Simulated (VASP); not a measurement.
Here is a VASP 6.6.1 calculation.

File INCAR:

```
SYSTEM = Al2Cu
  PREC = Accurate
  ENCUT = 520
  EDIFF = 1E-6
  ISMEAR = 0
  SIGMA = 0.1
  LREAL = .False.
  LASPH = .True.
  NELM = 100
  ALGO = Normal
  ISIF = 2
  LWAVE = .False.
  LCHARG = .False.
  GGA = PS
  NBANDS = 36
  ISYM = 0
```

The input KPOINTS:

```
regular mesh
0
Gamma
  5 4 5
  0 0 0
```

Contents of POSCAR:

```
Al2Cu
1.0
    4.8325597829      0.9353749036      0.0738622025
    0.9407833722      6.0839669548      0.8158056726
    0.0311501503      0.6525567488      4.7043392553
Al Cu
6 3
Direct
    0.4117387589      0.1444173618      0.5173072855
    0.2469779100      0.6064760641      0.4833434943
    0.8181652619      0.3682296483      0.5310601829
    0.1021603410      0.8842161785      0.8747140644
    0.1028804337      0.3464669619      0.0035463081
    0.6071960402      0.8417466809      0.1475216744
    0.5418887836      0.4520636755      0.0444710750
    0.9338256492      0.0266145905      0.3257929591
    0.7348960361      0.7321342220      0.6856310066
```

Potentials or basis: VASP PAW PBE potentials, release 64 (Al, Cu).

Run with:

```sh
$ cat potpaw_PBE.64/Al/POTCAR potpaw_PBE.64/Cu/POTCAR > POTCAR
$ mpirun -np 1 vasp_std > vasp.out
```

(1) Estimate the largest force.

(2) What does it give for the band gap on the k mesh?

(3) Estimate the pressure.

## Answers

(1) 0.028 eV/Å.

(2) zero (an odd number of electrons rules out a gap without spin polarisation).

(3) 0.3 GPa.

Caveat: the PAW data sets were made with another functional, which shifts forces and pressure a little.

Timing: the PBEsol single point behind this (9 atoms in its input) took 2.9 min (wall time) on one MPI rank of AMD EPYC 9R45 (Zen 5). The host was shared, so the time is rough.
